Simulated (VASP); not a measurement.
Write the native input for VASP 6.6.1 that does the following.

| Item | Value |
| --- | --- |
| Task | single point |
| Functional | HSE06 |
| Potentials or basis | VASP PAW PBE potentials, release 64 (Sn_d, O, S) |
| Cutoff | 520 eV |
| k mesh | 6 × 6 × 1 |
| Occupations | fermi-dirac, width 0.02 eV |
| Spin | no spin polarisation |
| Dipole correction | yes |
| Grid for exact exchange (PRECFOCK) | Normal |
| Further INCAR settings | ALGO = Normal; EDIFF = 1e-06; NBANDS = 20 |
| Share of exact exchange | 0.25 |
| Screening parameter | 0.2079 1/Å |

SnSO, a slab with vacuum:

```xyz
3
Lattice="3.3272 0.0000 0.0000 -1.6636 2.8814 0.0000 0.0000 0.0000 29.5066" Properties=species:S:1:pos:R:3 pbc="T T T"
Sn    0.0000    1.9209    9.1976
O     1.6636    0.9605   10.2880
S     1.6636    0.9605    7.5144
```

The input as run:

POSCAR

```
SnSO
1.0
    3.3271580875      0.0000000000      0.0000000000
   -1.6635790437      2.8814034262      0.0000000000
    0.0000000000      0.0000000000     29.5065667984
Sn O S
1 1 1
Direct
    0.3333333333      0.6666666667      0.3117137715
    0.6666666667      0.3333333333      0.3486694444
    0.6666666667      0.3333333333      0.2546673281
```

INCAR.step1

```
SYSTEM = SnSO
PREC = Accurate
ENCUT = 520
EDIFF = 1E-5
ISMEAR = -1
SIGMA = 0.02
LREAL = .FALSE.
LASPH = .TRUE.
NELM = 60
ALGO = Normal
ISIF = 2
LWAVE = .TRUE.
LCHARG = .FALSE.
LDIPOL = .TRUE.
IDIPOL = 3
DIPOL = 0.5 0.5 0.305
NBANDS = 20
GGA = PE
```

INCAR.step2

```
SYSTEM = SnSO
PREC = Accurate
ENCUT = 520
EDIFF = 1E-6
ISMEAR = -1
SIGMA = 0.02
LREAL = .FALSE.
LASPH = .TRUE.
NELM = 60
ALGO = Normal
ISIF = 2
LWAVE = .FALSE.
LCHARG = .FALSE.
LDIPOL = .TRUE.
IDIPOL = 3
DIPOL = 0.5 0.5 0.305
GGA = PE
LHFCALC = .TRUE.
HFSCREEN = 0.2079
PRECFOCK = Normal
NBANDS = 20
ISTART = 1
```

KPOINTS

```
regular mesh
0
G
  6 6 1
  0 0 0
```

Potentials or basis: VASP PAW PBE potentials, release 64 (Sn_d, O, S).

The run is started by

```sh
$ cat potpaw_PBE.64/Sn_d/POTCAR potpaw_PBE.64/O/POTCAR potpaw_PBE.64/S/POTCAR > POTCAR
$ cp INCAR.step1 INCAR
$ mpirun -np 1 vasp_std > vasp.out
$ cp INCAR.step2 INCAR
$ mpirun -np 1 vasp_std > vasp.out
```

It gave:

| Item | Value |
| --- | --- |
| Largest force | 0.383 eV/Å |
| Band gap on the k mesh | 0.14 eV |

Caveat: the PAW data sets were made with another functional, which shifts forces and pressure a little; spin-orbit coupling is left out, which moves the levels of the heavy elements.

Run time: 36 min on 1 thread of Intel(R) Xeon(R) Platinum 8375C CPU @ 2.90GHz (Ice Lake), on a shared host, peak memory 0.6 GiB.
